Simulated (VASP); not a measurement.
# Zr in VASP: single point with PBE

Aim: the single point of Zr with PBE.

All numbers are computed with VASP 6.6.1; they aren't measurements. Logs are shortened: lines on timing, memory, paths and dates and some standing lists are left out, and cuts for length are marked.

### 1 The cell of the first run

The cell holds a sublattice, 1 atom: a = 3.336 Å, b = 3.336 Å, c = 3.336 Å, α = 90.00°, β = 90.00°, γ = 90.00°.

### 2 Single point, PBE

The input, INCAR:

```
  ALGO = Normal
  EDIFF = 1E-6
  ENCUT = 400
  GGA = PE
  GGA_COMPAT = F
  ISIF = 2
  ISMEAR = 0
  LASPH = T
  LCHARG = F
  LREAL = F
  LWAVE = F
  NBANDS = 12
  NELM = 120
  PREC = Accurate
  SIGMA = 0.1
```

The input, KPOINTS:

```
k-points
0
Gamma
  10 10 10
```

The input, POSCAR:

```
Zr
1.0
    3.3360000000      0.0000000000      0.0000000000
    0.0000000000      3.3360000000      0.0000000000
    0.0000000000      0.0000000000      3.3360000000
Zr
1
Direct
    0.5000000000      0.5000000000      0.5000000000
```

Potentials or basis: VASP PAW PBE potentials, release 64 (Zr_sv).

Launch:

```bash
> cat potpaw_PBE.64/Zr_sv/POTCAR > POTCAR
> mpirun -np 1 vasp_std > vasp.out
```

OUTCAR:

```text
EDIFF = 1E-6
   ENCUT = 400
   GGA = PE
   ISIF = 2
   ISMEAR = 0
   LASPH = T
   LREAL = F
   NELM = 120
   PREC = Accurate

 ion  position               nearest neighbor table
   1  0.500  0.500  0.500-

  LATTYP: Found a simple cubic cell.
 ALAT       =     3.3360000000

  Lattice vectors:

 A1 = (   3.3360000000,   0.0000000000,   0.0000000000)
 A2 = (   0.0000000000,   3.3360000000,   0.0000000000)
 A3 = (   0.0000000000,   0.0000000000,   3.3360000000)

Analysis of symmetry for initial positions (statically):
=====================================================================
 Subroutine PRICEL returns:
 Original cell was already a primitive cell.

 Routine SETGRP: Setting up the symmetry group for a
 simple cubic supercell.

 Subroutine GETGRP returns: Found 48 space group operations
 (whereof 48 operations were pure point group operations)
 out of a pool of 48 trial point group operations.

The static configuration has the point symmetry O_h .

Analysis of symmetry for dynamics (positions and initial velocities):
=====================================================================
 Subroutine PRICEL returns:
 Original cell was already a primitive cell.

 Routine SETGRP: Setting up the symmetry group for a
 simple cubic supercell.

 Subroutine GETGRP returns: Found 48 space group operations
 (whereof 48 operations were pure point group operations)
 out of a pool of 48 trial point group operations.

The dynamic configuration has the point symmetry O_h .

 Subroutine INISYM returns: Found 48 space group operations
 (whereof 48 operations are pure point group operations),
 and found     1 'primitive' translations

----------------------------------------------------------------------------------------

                                     Primitive cell

  volume of cell :      37.1260

  direct lattice vectors                    reciprocal lattice vectors
     3.336000000  0.000000000  0.000000000     0.299760192  0.000000000  0.000000000
     0.000000000  3.336000000  0.000000000     0.000000000  0.299760192  0.000000000
     0.000000000  0.000000000  3.336000000     0.000000000  0.000000000  0.299760192

  length of vectors
     3.336000000  3.336000000  3.336000000     0.299760192  0.299760192  0.299760192

  position of ions in fractional coordinates (direct lattice)
     0.500000000  0.500000000  0.500000000

  ion indices of the primitive-cell ions
   primitive index   ion index
                 1           1

----------------------------------------------------------------------------------------

 KPOINTS: k-points

Automatic generation of k-mesh.
 Grid dimensions read from file:
 generate k-points for:   10   10   10

 Generating k-lattice:

  Cartesian coordinates                     Fractional coordinates (reciprocal lattice)
     0.029976019  0.000000000  0.000000000     0.100000000  0.000000000  0.000000000
     0.000000000  0.029976019  0.000000000     0.000000000  0.100000000  0.000000000
     0.000000000  0.000000000  0.029976019     0.000000000  0.000000000  0.100000000

  Length of vectors
     0.029976019  0.029976019  0.029976019

  Shift w.r.t. Gamma in fractional coordinates (k-lattice)
     0.000000000  0.000000000  0.000000000

 Subroutine IBZKPT returns following result:
 ===========================================

 Found     56 irreducible k-points:

 Following reciprocal coordinates:
            Coordinates               Weight
  0.000000  0.000000  0.000000      1.000000
  0.100000  0.000000  0.000000      6.000000
  0.200000  0.000000  0.000000      6.000000
  0.300000  0.000000  0.000000      6.000000
  0.400000  0.000000  0.000000      6.000000
  0.500000  0.000000  0.000000      3.000000
[... 16 lines left out ...]
  0.200000  0.100000  0.100000     24.000000
  0.300000  0.100000  0.100000     24.000000
 [... further k-points ...]
   k-points           NKPTS =     56   k-points in BZ     NKDIM =     56   number of bands    NBANDS=     12
   number of dos      NEDOS =    301   number of ions     NIONS =      1
   total plane-waves  NPLWV =  13824
   dimension x,y,z NGX =    24 NGY =   24 NGZ =   24
   dimension x,y,z NGXF=    48 NGYF=   48 NGZF=   48
   ions per type =               1
   NGX,Y,Z   is equivalent  to a cutoff of  11.96, 11.96, 11.96 a.u.
   NGXF,Y,Z  is equivalent  to a cutoff of  23.92, 23.92, 23.92 a.u.
 SYSTEM =  unknown system
   PREC   = accura    normal or accurate (medium, high low for compatibility)
   ISTART =      0    job   : 0-new  1-cont  2-samecut
   ICHARG =      2    charge: 1-file 2-atom 10-const
   ISPIN  =      1    spin polarized calculation?
   LNONCOLLINEAR =      F non collinear calculations
   LSORBIT =      F    spin-orbit coupling
   LASPH  =      T    aspherical Exc in radial PAW
   ENCUT  =  400.0 eV  29.40 Ry    5.42 a.u.   5.44  5.44  5.44*2*pi/ulx,y,z
   NELM   =    120;   NELMIN=  2; NELMDL= -5     # of ELM steps
   EDIFF  = 0.1E-05   stopping-criterion for ELM
   LREAL  =      F    real-space projection
   EDIFFG = 0.1E-04   stopping-criterion for IOM
   NSW    =      0    number of steps for IOM
   IBRION =     -1    ionic relax: 0-MD 1-quasi-New 2-CG
   NFREE  =      0    steps in history (QN), initial steepest desc. (CG)
   ISIF   =      2    stress and relaxation
   ISYM   =      2    0-nonsym 1-usesym 2-fastsym
   POTIM  = 0.5000    time-step for ionic-motion
   TEBEG  =    0.0;   TEEND  =   0.0 temperature during run
   PSTRESS=    0.0 pullay stress
   NELECT =      12.0000    total number of electrons
   NUPDOWN=      -1.0000    fix difference up-down
   EMIN   =  10.00;   EMAX   =-10.00  energy-range for DOS
   EFERMI =   0.00;   METHOD = LEGACY
   ISMEAR =     0;   SIGMA  =   0.10  broadening in eV -4-tet -1-fermi 0-gaus
   EFERMI_NEDOS =   21; number of points for ismear=-14 and -15
   IALGO  =     38    algorithm
   IMIX   =      4    mixing-type and parameters
     AMIX     =   0.40;   BMIX     =  1.00
     AMIX_MAG =   1.60;   BMIX_MAG =  1.00
  volume/ion in A,a.u.               =      37.13       250.54
  Fermi-wavevector in a.u.,A,eV,Ry     =   1.123507  2.123121 17.174205  1.262268
  Thomas-Fermi vector in A             =   2.260174
   LORBIT       =      0    0 simple, 1 ext, 2 COOP (PROOUT), +10 PAW based schemes
   GGA     = PE    functional components
   LHFCALC =     F    Hartree Fock is set to
   AEXX    =    0.0000 exact exchange contribution
   IVDW    =     0    specifies the selected vdW correction
   LEPSILON=     F    determine dielectric tensor
   LRPA    =     F    only Hartree local field effects (RPA)
 non-spin polarized calculation
 Gauss-broadening in eV      SIGMA  =   0.10
  energy-cutoff  :      400.00
  volume of cell :       37.13
 maximum number of plane-waves:       691
 NGX is ok and might be reduce to    24
   NGX = 11   NGY = 11   NGZ = 11

 number of electron      12.0000002 magnetization

 Free energy of the ion-electron system (eV)
  ---------------------------------------------------
  ext. energy  EPLUGINS =         0.00000000
  ---------------------------------------------------
  free energy    TOTEN  =        -6.94395879 eV

  energy without entropy =       -6.92776869  energy(sigma->0) =       -6.93586374

 E-fermi :   4.3947     XC(G=0):  -9.0351

 val. band max:        4.3773492477   @ k =   0.4000   0.1000   0.0000
 cond. band min:       4.3960844949   @ k =   0.4000   0.2000   0.2000
 fundamental gap:      0.0187352472
 Fermi energy:         4.3947417549

 k-point     1 :       0.0000    0.0000    0.0000
  band No.  band energies     occupation
      1     -44.9903      2.00000
      2     -22.7841      2.00000
      3     -22.7841      2.00000
      4     -22.7841      2.00000
      5       0.1816      2.00000
      6       3.4654      2.00000
      7       3.4654      2.00000
      8       7.8147      0.00000
      9       7.8147      0.00000
     10       7.8147      0.00000
     11      14.2095      0.00000
     12      14.2095      0.00000

 k-point     2 :       0.1000    0.0000    0.0000
  band No.  band energies     occupation
      1     -44.9877      2.00000
      2     -22.8167      2.00000
      3     -22.7814      2.00000
      4     -22.7814      2.00000
      5       0.3495      2.00000
      6       3.5083      2.00000
      7       3.5948      2.00000
      8       7.6062      0.00000
      9       7.6062      0.00000
     10       7.8296      0.00000
     11      13.2858      0.00000
     12      14.5487      0.00000

 k-point     3 :       0.2000    0.0000    0.0000
  band No.  band energies     occupation
      1     -44.9809      2.00000
      2     -22.9013      2.00000
      3     -22.7743      2.00000
      4     -22.7743      2.00000
      5       0.8159      2.00000
      6       3.6240      2.00000
      7       3.9377      2.00000
      8       7.1315      0.00000
      9       7.1315      0.00000
     10       7.8690      0.00000
     11      11.7627      0.00000
     12      15.3966      0.00000
[... 286 lines left out ...]
 k-point    23 :       0.2000    0.1000    0.1000
  band No.  band energies     occupation
      1     -44.9757      2.00000
      2     -22.8953      2.00000
      3     -22.8050      2.00000
      4     -22.8027      2.00000
      5       1.1448      2.00000
      6       3.8454      2.00000
      7       4.0805      1.99999
      8       6.8727      0.00000
      9       6.9275      0.00000
     10       7.4710      0.00000
     11      12.3387      0.00000
     12      14.4401      0.00000

 k-point    24 :       0.3000    0.1000    0.1000
  band No.  band energies     occupation
      1     -44.9673      2.00000
      2     -22.9974      2.00000
      3     -22.7959      2.00000
      4     -22.7938      2.00000
      5       1.7982      2.00000
      6       4.0042      2.00000
      7       4.4105      0.82334
      8       6.3905      0.00000
      9       6.5357      0.00000
     10       7.5351      0.00000
     11      11.0110      0.00000
     12      15.1783      0.00000

 [... further k-points ...]

------------------------ aborting loop because EDIFF is reached ----------------------------------------

  FORCE on cell =-STRESS in cart. coord.  units (eV):
  Direction    XX          YY          ZZ          XY          YZ          ZX
  --------------------------------------------------------------------------------------
  -------------------------------------------------------------------------------------
  Total       -3.1394037     -3.1394037     -3.1394037      0.0000000      0.0000000      0.0000000
  in kB     -135.4813824   -135.4813824   -135.4813824      0.0000000      0.0000000      0.0000000
  external PRESSURE =    -135.4813824 kB  Pullay stress =       0.0000000 kB

 VOLUME and BASIS-vectors are now :
 -----------------------------------------------------------------------------
  energy-cutoff  :      400.00
  volume of cell :       37.13
      direct lattice vectors                 reciprocal lattice vectors
     3.336000000  0.000000000  0.000000000     0.299760192  0.000000000  0.000000000
     0.000000000  3.336000000  0.000000000     0.000000000  0.299760192  0.000000000
     0.000000000  0.000000000  3.336000000     0.000000000  0.000000000  0.299760192

 POSITION                                       TOTAL-FORCE (eV/Angst)
 -----------------------------------------------------------------------------------
      1.66800      1.66800      1.66800         0.000000      0.000000      0.000000
 -----------------------------------------------------------------------------------
    total drift:                                0.000000     -0.000000     -0.000000

  FREE ENERGIE OF THE ION-ELECTRON SYSTEM (eV)
  ---------------------------------------------------
  free  energy   TOTEN  =        -6.9439587935 eV

  energy  without entropy=       -6.9277686908  energy(sigma->0) =       -6.93586374
```

Wall time 17 s (1 thread of Intel Xeon 8259CL, shared host); peak memory 0.14 GiB.

What came out:

| Property | Result |
| --- | --- |
| Free energy | -6.9440 eV |
| Pressure | -13.5 GPa |
| Band gap on the k mesh | zero (band 6 reaches 5.03 eV, above the bottom of band 7 at 3.47 eV) |

Levels at points of the mesh, in eV from the Fermi level:
```tsv
k point	band 3	band 4	band 5	band 6	band 7	band 8	band 9	band 10
(0.00, 0.00, 0.00)	-27.18	-27.18	-4.21	-0.93	-0.93	3.42	3.42	3.42
(0.50, 0.00, 0.00)	-27.15	-27.15	-1.90	-0.44	0.02	1.78	1.78	3.58
(0.50, 0.50, 0.00)	-27.47	-27.12	-1.52	-0.41	2.12	2.12	3.13	3.13
(0.50, 0.50, 0.50)	-27.44	-27.44	-0.61	-0.61	-0.61	4.58	4.58	6.45
```
